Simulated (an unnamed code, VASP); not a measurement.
## One calculation of HgTe, two programs

The input INCAR:

```
PREC     = Accurate       # precision mode
ENCUT    = 520            # plane-wave cutoff, eV
EDIFF    = 1E-6           # SCF threshold, eV
ISMEAR   = 0              # smearing method
SIGMA    = 0.1            # smearing width, eV
LREAL    = F              # projectors in reciprocal space
LASPH    = T              # aspherical terms in the spheres
NELM     = 80             # most SCF steps
ALGO     = Normal         # electronic algorithm
ISIF     = 2              # what is computed and relaxed
LWAVE    = F              # write WAVECAR
LCHARG   = T              # write CHGCAR
GGA      = PS             # functional
LELF     = T              # ELF
LVHAR    = T            
NBANDS   = 16             # bands
```

The input KPOINTS:

```
regular mesh
0
Gamma
  10 10 10
```

File POSCAR:

```
HgTe
1.0
    0.0056618953      2.9968042463      3.0156977447
    3.0457611778     -0.0160317796      3.0373914195
    3.0261291713      2.9988659147      0.0036002269
Hg Te
1 1
Direct
    0.0081179884     -0.0161157343      0.0073607861
    0.4918820116      0.5161157343      0.4926392139
```

Input for the unnamed code:

```yaml
crystal:
  lattice:
    - [0.0056618953, 2.9968042463, 3.0156977447]
    - [3.0457611778, -0.0160317796, 3.0373914195]
    - [3.0261291713, 2.9988659147, 0.0036002269]
  atoms:
    - { symbol: Hg, position: [0.0081179884, -0.0161157343, 0.0073607861] }
    - { symbol: Te, position: [0.4918820116, 0.5161157343, 0.4926392139] }
basis:
  ecutwfc: 420
kpoints:
  mp_grid: { grid: [10, 10, 10] }
hamiltonian:
  xc: pbesol
scf:
  occupations: { method: gaussian, width: 0.1 }
output:
  forces: true
  stress: true
  eigenvalues: true
  populations: true
```

Change from the starting cell: all atoms moved at random, cell strained at random.

Alike in both runs: task single point; functional PBEsol; k mesh 10 × 10 × 10; occupations gaussian, width 0.1 eV; no spin polarisation.

|  | VASP | unnamed code |
| --- | --- | --- |
| version | VASP 6.6.1 | unnamed code |
| potentials or method | VASP PAW PBE potentials, release 64 (Hg, Te), cutoff 520 eV | scalar-relativistic, plane waves, PAW |
| valence electrons in the cell | 18 | 36 |

```csv
,VASP,unnamed code,unnamed code less VASP
gap on the k mesh at the Fermi level (eV),none,none,-
pressure (GPa),-0.7,-0.9,-0.19
"traceless stress, the component that is largest in VASP (GPa)",0.68,0.66,-0.019
rms of the force components (eV/Å),0.160,0.157,-0.0029
```

VASP's potentials were made for PBE, not for PBEsol. Atom by atom the forces differ by 0.003 eV/Å (rms over components). A gap of «none» marks a metal or a gap that the smearing closes. VASP's potentials hold 18 valence electrons a cell and the unnamed code's 36, so a difference there can come from the potentials and not from the codes.

Spin-orbit coupling is off throughout.

Run times:

|  | unnamed code | VASP |
| --- | --- | --- |
| wall time | 91 s | not given |
| run on | 1 thread | 1 core |
| processor | not recorded | AMD EPYC 9R45 (Zen 5) |
| launch command | `dft run input.yaml --threads 1 --pin off --max-ram 1331MiB --backend cpu --events-out ev --progress --plain --runs-dir out` | `mpirun -np 1 vasp_std > vasp.out` |

Each time is that of a single run on a host shared with other jobs, which can slow it. A time includes anything else that the run computed. The unnamed code was a development build. These times show the scale of the cost.
